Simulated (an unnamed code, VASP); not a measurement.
Ga in VASP and in the unnamed code

The input INCAR:

```
PREC = Accurate
ENCUT = 600
EDIFF = 1E-6
ISMEAR = 0
SIGMA = 0.1
LREAL = False
LASPH = True
NELM = 80
ALGO = Fast
ISIF = 3
LWAVE = False
LCHARG = False
GGA = PE
IBRION = 2
NSW = 100
EDIFFG = -0.005
```

The input KPOINTS:

```
regular mesh
0
Gamma
  12 12 10
```

File POSCAR:

```
Ga
1.0
    2.2615000000     -3.8305000000      0.0000000000
    2.2615000000      3.8305000000      0.0000000000
    0.0000000000      0.0000000000      4.5240000000
Ga
4
Direct
    0.8451000000      0.1549000000      0.0810000000
    0.6549000000      0.3451000000      0.5810000000
    0.1549000000      0.8451000000      0.9190000000
    0.3451000000      0.6549000000      0.4190000000
```

Input for the unnamed code:

```yaml
crystal:
  lattice:
    - [2.2615, -3.8305, 0.0]
    - [2.2615, 3.8305, 0.0]
    - [0.0, 0.0, 4.524]
  atoms:
    - { symbol: Ga, position: [0.8451, 0.1549, 0.081] }
    - { symbol: Ga, position: [0.6549, 0.3451, 0.581] }
    - { symbol: Ga, position: [0.1549, 0.8451, 0.919] }
    - { symbol: Ga, position: [0.3451, 0.6549, 0.419] }
basis:
  ecutwfc: 420
kpoints:
  mp_grid: { grid: [12, 12, 10] }
hamiltonian:
  xc: pbe
scf:
  occupations: { method: gaussian, width: 0.1 }
output:
  forces: true
  stress: true
  eigenvalues: true
  write_density: true
  write_potential: true
  elf: true
  volumetric_format: npy
relax:
  adjacent_minimum: "off"
  f_tol: 0.005
  max_steps: 80
  cell: { stress_tol: 0.05 }
```

Alike in both runs: task relaxation of cell and atoms; functional PBE; k mesh 12 × 12 × 10; occupations gaussian, width 0.1 eV; no spin polarisation.

```csv
,VASP,unnamed code
version,VASP 6.6.1,unnamed code
potentials or method,"VASP PAW PBE potentials, release 64 (Ga_d)","scalar-relativistic, plane waves, PAW"
plane-wave cutoff (eV),600,420
valence electrons in the cell,52,52
```

VASP gave:

* gap on the k mesh at the Fermi level, each at its own relaxed structure (eV): none
* relaxed volume (Å³/atom): 20.33
* relaxed length of the cell vector where the two differ most in proportion (Å): 4.498

Problem. Estimate the unnamed code's values.

Solution. gap on the k mesh at the Fermi level, each at its own relaxed structure (eV): none; relaxed volume (Å³/atom): 20.30; relaxed length of the cell vector where the two differ most in proportion (Å): 4.495.

A gap of «none» marks a metal or a gap that the smearing closes.

How long it took:

- unnamed code: 12 s of wall time on 8 threads of an Intel Xeon 6975P-C (Granite Rapids), started by `dft run input.yaml --threads 8 --pin off --max-ram 22528MiB --backend cpu --events-out ev --progress --plain --runs-dir out`.

Each time is that of a single run on a shared host, so it is rough. The unnamed code's time covers its whole relaxation, of 5 steps. The unnamed code was a development build.
